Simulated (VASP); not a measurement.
# Zr3N4 (I-43d) in VASP: single point with PBE

Aim: the single point of Zr3N4 with PBE.

All numbers are computed with VASP 6.6.1; they aren't measurements. Logs are shortened: lines on timing, memory, paths and dates and some standing lists are left out, and cuts for length are marked.

### 1 The cell of the first run

The structure is cubic, space group I-43d (No. 220). Conventional cell: a = 6.776 Å, b = 6.776 Å, c = 6.776 Å, α = 90.00°, β = 90.00°, γ = 90.00°. Within 2.9 Å of Zr (site symmetry -4) lie 8 N at 2.22 to 2.49 Å. Within 3.0 Å of N (site symmetry 3) lie 6 Zr at 2.22 to 2.49 Å and 5 N at 2.66 to 2.93 Å.

### 2 Single point, PBE, non-collinear spin, zero start, spin-orbit coupling

INCAR

```
ALGO = Normal ; EDIFF = 1E-6
ENCUT = 600 ; GGA = PE
GGA_COMPAT = False ; ISIF = 2
ISMEAR = -1 ; KPAR = 4
LASPH = True ; LCHARG = False
LMAXMIX = 4 ; LORBIT = 11
LORBMOM = True ; LREAL = False
LSORBIT = True ; LWAVE = False
MAGMOM = 0 0 0 0 0 0 0 0 0 0 0 0 0 0 0 0 0 0 0 0 0 0 0 0 0 0 0 0 0 0 0 0 0 0 0 0 0 0 0 0 0 0 ; NBANDS = 136
NELM = 200 ; PREC = Accurate
SIGMA = 0.02
```

KPOINTS

```
k-points
0
Gamma
  6 6 6
```

POSCAR

```
Zr3N4
1.0
   -3.3878897692      3.3878897692      3.3878897692
    3.3878897692     -3.3878897692      3.3878897692
    3.3878897692      3.3878897692     -3.3878897692
Zr N
6 8
Direct
    0.2500000000      0.6250000000      0.3750000000
    0.3750000000      0.2500000000      0.6250000000
    0.7500000000      0.8750000000      0.1250000000
    0.1250000000      0.7500000000      0.8750000000
    0.6250000000      0.3750000000      0.2500000000
    0.8750000000      0.1250000000      0.7500000000
    0.1295732492      0.1295732492      0.1295732492
    0.8704267508      0.5000000000      0.0000000000
    0.5000000000      0.0000000000      0.3704267508
    0.0000000000      0.8704267508      0.5000000000
    0.3704267508      0.5000000000      0.0000000000
    0.6295732492      0.6295732492      0.6295732492
    0.0000000000      0.3704267508      0.5000000000
    0.5000000000      0.0000000000      0.8704267508
```

Potentials or basis: VASP PAW PBE potentials, release 64 (Zr_sv, N).

Command:

```sh
> cat potpaw_PBE.64/Zr_sv/POTCAR potpaw_PBE.64/N/POTCAR > POTCAR
> mpirun -np 4 vasp_ncl > vasp.out
```

OUTCAR:

```text
EDIFF = 1E-6
   ENCUT = 600
   GGA = PE
   ISIF = 2
   ISMEAR = -1
   LASPH = True
   LORBIT = 11
   LREAL = False
   LSORBIT = True
   NELM = 200
   PREC = Accurate

 ion  position               nearest neighbor table
   1  0.250  0.625  0.375-   8 2.22   9 2.22  12 2.22  13 2.22  14 2.49   7 2.49  10 2.49  11 2.49
                             5 3.17   2 3.17   4 3.17   4 3.17   6 3.17   2 3.17   6 3.17   5 3.17
   2  0.375  0.250  0.625-   9 2.22  10 2.22  11 2.22  12 2.22   8 2.49   7 2.49  13 2.49  14 2.49
                             1 3.17   5 3.17   3 3.17   6 3.17   1 3.17   6 3.17   3 3.17   5 3.17
   3  0.750  0.875  0.125-   7 2.22  10 2.22  11 2.22  14 2.22  13 2.49  12 2.49   8 2.49   9 2.49
                             4 3.17   6 3.17   5 3.17   2 3.17   5 3.17   2 3.17   4 3.17   6 3.17
   4  0.125  0.750  0.875-   7 2.22  13 2.22  14 2.22   8 2.22   9 2.49  12 2.49  10 2.49  11 2.49
                             6 3.17   1 3.17   3 3.17   1 3.17   3 3.17   5 3.17   6 3.17   5 3.17
   5  0.625  0.375  0.250-  11 2.22  12 2.22  13 2.22  14 2.22  10 2.49   9 2.49   7 2.49   8 2.49
                             1 3.17   2 3.17   3 3.17   1 3.17   4 3.17   3 3.17   4 3.17   2 3.17
   6  0.875  0.125  0.750-   7 2.22   8 2.22   9 2.22  10 2.22  11 2.49  12 2.49  13 2.49  14 2.49
                             3 3.17   4 3.17   1 3.17   2 3.17   4 3.17   2 3.17   1 3.17   3 3.17
   7  0.130  0.130  0.130-   3 2.22   4 2.22   6 2.22   2 2.49   5 2.49   1 2.49
   8  0.870  0.500  0.000-   1 2.22   6 2.22   4 2.22   2 2.49   5 2.49   3 2.49
   9  0.500  0.000  0.370-   1 2.22   2 2.22   6 2.22   4 2.49   5 2.49   3 2.49
  10  0.000  0.870  0.500-   2 2.22   3 2.22   6 2.22   5 2.49   1 2.49   4 2.49
  11  0.370  0.500  0.000-   2 2.22   3 2.22   5 2.22   6 2.49   1 2.49   4 2.49
  12  0.630  0.630  0.630-   1 2.22   2 2.22   5 2.22   4 2.49   3 2.49   6 2.49
  13  0.000  0.370  0.500-   4 2.22   5 2.22   1 2.22   3 2.49   2 2.49   6 2.49
  14  0.500  0.000  0.870-   3 2.22   4 2.22   5 2.22   1 2.49   2 2.49   6 2.49

  LATTYP: Found a body centered cubic cell.
 ALAT       =     6.7757795384

  Lattice vectors:

 A1 = (  -3.3878897692,   3.3878897692,   3.3878897692)
 A2 = (   3.3878897692,  -3.3878897692,   3.3878897692)
 A3 = (   3.3878897692,   3.3878897692,  -3.3878897692)

Analysis of symmetry for initial positions (statically):
=====================================================================
 Subroutine PRICEL returns:
 Original cell was already a primitive cell.

 Routine SETGRP: Setting up the symmetry group for a
 body centered cubic supercell.

 Subroutine GETGRP returns: Found 24 space group operations
 (whereof  3 operations were pure point group operations)
 out of a pool of 48 trial point group operations.

The static configuration has the point symmetry C_3 .
 The point group associated with its full space group is T_d .

Analysis of symmetry for dynamics (positions and initial velocities):
=====================================================================
 Subroutine PRICEL returns:
 Original cell was already a primitive cell.

 Routine SETGRP: Setting up the symmetry group for a
 body centered cubic supercell.

 Subroutine GETGRP returns: Found 24 space group operations
 (whereof  3 operations were pure point group operations)
 out of a pool of 48 trial point group operations.

The dynamic configuration has the point symmetry C_3 .
 The point group associated with its full space group is T_d .

Analysis of structural, dynamic, and magnetic symmetry:
=====================================================================
 Subroutine PRICEL returns:
 Original cell was already a primitive cell.

 Routine SETGRP: Setting up the symmetry group for a
 body centered cubic supercell.

 Subroutine GETGRP returns: Found 24 space group operations
 (whereof  3 operations were pure point group operations)
 out of a pool of 48 trial point group operations.

The overall configuration has the point symmetry C_3 .
 The point group associated with its full space group is T_d .

 Subroutine INISYM returns: Found 24 space group operations
 (whereof  3 operations are pure point group operations),
 and found     1 'primitive' translations

----------------------------------------------------------------------------------------

                                     Primitive cell

  volume of cell :     155.5420

  direct lattice vectors                    reciprocal lattice vectors
    -3.387889769  3.387889769  3.387889769     0.000000000  0.147584495  0.147584495
     3.387889769 -3.387889769  3.387889769     0.147584495  0.000000000  0.147584495
     3.387889769  3.387889769 -3.387889769     0.147584495  0.147584495  0.000000000

  length of vectors
     5.867997211  5.867997211  5.867997211     0.208715994  0.208715994  0.208715994

[... 2997 lines left out ...]
  energy  without entropy=     -139.4126657954  energy(sigma->0) =     -139.41266580

 orbital moment (x)

 # of ion     p       d       tot
 ----------------------------------------
  1         0.000   0.000   0.000
  2         0.000  -0.000  -0.000
  3        -0.000  -0.000  -0.000
  4         0.000   0.000   0.000
  5        -0.000  -0.000  -0.000
  6         0.000   0.000   0.000
  7         0.000   0.000   0.000
  8        -0.000   0.000  -0.000
  9        -0.000   0.000  -0.000
 10         0.000   0.000   0.000
 11         0.000   0.000   0.000
 12        -0.000   0.000  -0.000
 13        -0.000   0.000  -0.000
 14         0.000   0.000   0.000
 ----------------------------------------
            0.000  -0.000  -0.000

 orbital moment (y)

 # of ion     p       d       tot
 ----------------------------------------
  1         0.000   0.000   0.000
  2         0.000   0.000   0.000
  3        -0.000   0.000   0.000
  4        -0.000  -0.000  -0.000
  5        -0.000   0.000   0.000
  6         0.000  -0.000  -0.000
  7         0.000   0.000   0.000
  8         0.000   0.000   0.000
  9        -0.000   0.000  -0.000
 10        -0.000   0.000  -0.000
 11        -0.000   0.000  -0.000
 12        -0.000   0.000  -0.000
 13         0.000   0.000   0.000
 14         0.000   0.000   0.000
 ----------------------------------------
           -0.000   0.000   0.000

 orbital moment (z)

 # of ion     p       d       tot
 ----------------------------------------
  1         0.000   0.000   0.000
  2         0.000   0.000   0.000
  3         0.000   0.000   0.000
  4         0.000   0.000   0.000
  5         0.000   0.000   0.000
  6        -0.000  -0.000  -0.000
  7         0.000   0.000   0.000
  8         0.000   0.000   0.000
  9         0.000   0.000   0.000
 10         0.000   0.000   0.000
 11        -0.000   0.000  -0.000
 12        -0.000   0.000  -0.000
 13        -0.000   0.000  -0.000
 14        -0.000   0.000  -0.000
 ----------------------------------------
           -0.000  -0.000  -0.000

 Spin-Orbit-Coupling matrix elements

 Ion:    1  E_soc:     -0.1359400
 l=   1
     0.0000000    -0.0221594    -0.0222513
    -0.0221594     0.0000000    -0.0222513
    -0.0222513    -0.0222513     0.0000000
 l=   2
     0.0000000    -0.0000843     0.0000000    -0.0000823    -0.0003388
    -0.0000843     0.0000000    -0.0002845    -0.0000843    -0.0000948
     0.0000000    -0.0002845     0.0000000    -0.0002567     0.0000000
    -0.0000823    -0.0000843    -0.0002567     0.0000000    -0.0000821
    -0.0003388    -0.0000948     0.0000000    -0.0000821     0.0000000
 l=   3
     0.0000000     0.0000000     0.0000000     0.0000000     0.0000000     0.0000000     0.0000000
     0.0000000     0.0000000     0.0000000     0.0000000     0.0000000     0.0000000     0.0000000
     0.0000000     0.0000000     0.0000000     0.0000000     0.0000000     0.0000000     0.0000000
     0.0000000     0.0000000     0.0000000     0.0000000     0.0000000     0.0000000     0.0000000
[... 249 lines left out ...]
 l=   2
     0.0000000     0.0000000     0.0000000     0.0000000     0.0000000
     0.0000000     0.0000000     0.0000000     0.0000000     0.0000000
     0.0000000     0.0000000     0.0000000     0.0000000     0.0000000
     0.0000000     0.0000000     0.0000000     0.0000000     0.0000000
     0.0000000     0.0000000     0.0000000     0.0000000     0.0000000
 l=   3
     0.0000000     0.0000000     0.0000000     0.0000000     0.0000000     0.0000000     0.0000000
     0.0000000     0.0000000     0.0000000     0.0000000     0.0000000     0.0000000     0.0000000
     0.0000000     0.0000000     0.0000000     0.0000000     0.0000000     0.0000000     0.0000000
     0.0000000     0.0000000     0.0000000     0.0000000     0.0000000     0.0000000     0.0000000
     0.0000000     0.0000000     0.0000000     0.0000000     0.0000000     0.0000000     0.0000000
     0.0000000     0.0000000     0.0000000     0.0000000     0.0000000     0.0000000     0.0000000
     0.0000000     0.0000000     0.0000000     0.0000000     0.0000000     0.0000000     0.0000000

 total charge

# of ion       s       p       d       tot
------------------------------------------
    1        2.175   6.048   1.543   9.766
    2        2.175   6.048   1.543   9.766
    3        2.175   6.048   1.543   9.766
    4        2.175   6.048   1.543   9.766
    5        2.175   6.048   1.543   9.766
    6        2.175   6.048   1.543   9.766
    7        1.249   2.461   0.000   3.710
    8        1.249   2.461   0.000   3.710
    9        1.249   2.461   0.000   3.710
   10        1.249   2.461   0.000   3.710
   11        1.249   2.461   0.000   3.710
   12        1.249   2.461   0.000   3.710
   13        1.249   2.461   0.000   3.710
   14        1.249   2.461   0.000   3.710
--------------------------------------------------
tot         23.042  55.976   9.259  88.277

 magnetization (x)

# of ion       s       p       d       tot
------------------------------------------
    1       -0.000   0.000  -0.000  -0.000
    2       -0.000   0.000   0.000   0.000
    3        0.000  -0.000   0.000   0.000
    4        0.000   0.000   0.000   0.000
    5        0.000  -0.000   0.000   0.000
    6        0.000  -0.000  -0.000  -0.000
    7        0.000  -0.000   0.000  -0.000
    8       -0.000   0.000   0.000   0.000
    9       -0.000   0.000   0.000   0.000
   10        0.000  -0.000   0.000  -0.000
   11        0.000  -0.000   0.000  -0.000
   12       -0.000   0.000   0.000   0.000
   13       -0.000   0.000   0.000   0.000
   14        0.000  -0.000   0.000  -0.000
--------------------------------------------------
tot          0.000  -0.000  -0.000  -0.000

 magnetization (y)

# of ion       s       p       d       tot
------------------------------------------
    1       -0.000   0.000   0.000   0.000
    2       -0.000   0.000  -0.000  -0.000
    3       -0.000  -0.000   0.000  -0.000
    4        0.000  -0.000   0.000   0.000
    5        0.000  -0.000   0.000   0.000
    6       -0.000   0.000   0.000   0.000
    7        0.000  -0.000   0.000  -0.000
    8        0.000  -0.000   0.000  -0.000
    9       -0.000   0.000   0.000   0.000
   10       -0.000   0.000   0.000   0.000
   11       -0.000   0.000   0.000   0.000
   12       -0.000   0.000   0.000   0.000
   13        0.000  -0.000   0.000  -0.000
   14        0.000  -0.000   0.000  -0.000
--------------------------------------------------
tot         -0.000  -0.000   0.000   0.000

 magnetization (z)

# of ion       s       p       d       tot
------------------------------------------
    1        0.000   0.000   0.000   0.000
    2        0.000   0.000   0.000   0.000
    3        0.000  -0.000  -0.000  -0.000
    4        0.000  -0.000  -0.000  -0.000
    5       -0.000   0.000  -0.000  -0.000
    6        0.000  -0.000   0.000   0.000
    7        0.000  -0.000   0.000  -0.000
    8        0.000  -0.000   0.000  -0.000
    9        0.000  -0.000   0.000  -0.000
   10        0.000  -0.000   0.000  -0.000
   11       -0.000   0.000   0.000   0.000
   12       -0.000   0.000   0.000   0.000
   13       -0.000   0.000   0.000   0.000
   14       -0.000   0.000   0.000   0.000
--------------------------------------------------
tot          0.000   0.000  -0.000   0.000
```

Wall time 16 min (4 MPI ranks of Oxide Virtual Turin-like, shared host); peak memory 1.3 GiB.

Results:

| Item | Value |
| --- | --- |
| Free energy | -139.4127 eV |
| Pressure | 2.2 GPa |
| Largest force | 0.133 eV/Å |
| Net moment | 0.00 μB per cell |
| Valence electrons inside the program's atomic spheres | Zr 9.77; N 3.71 |

Forces in eV/Å, atoms in the order of the input:
```
Zr   0.000  0.000  0.000
Zr   0.000  0.000  0.000
Zr   0.000  0.000  0.000
Zr   0.000  0.000  0.000
Zr   0.000  0.000  0.000
Zr   0.000  0.000  0.000
N    0.077  0.077  0.077
N    0.077 -0.077 -0.077
N   -0.077 -0.077  0.077
N   -0.077  0.077 -0.077
N    0.077 -0.077 -0.077
N    0.077  0.077  0.077
N   -0.077  0.077 -0.077
N   -0.077 -0.077  0.077
```

Moments on the atoms (μB; x, y, z):
```
Zr  0.00 0.00 0.00
Zr  0.00 0.00 0.00
Zr  0.00 0.00 0.00
Zr  0.00 0.00 0.00
Zr  0.00 0.00 0.00
Zr  0.00 0.00 0.00
N   0.00 0.00 0.00
N   0.00 0.00 0.00
N   0.00 0.00 0.00
N   0.00 0.00 0.00
N   0.00 0.00 0.00
N   0.00 0.00 0.00
N   0.00 0.00 0.00
N   0.00 0.00 0.00
```
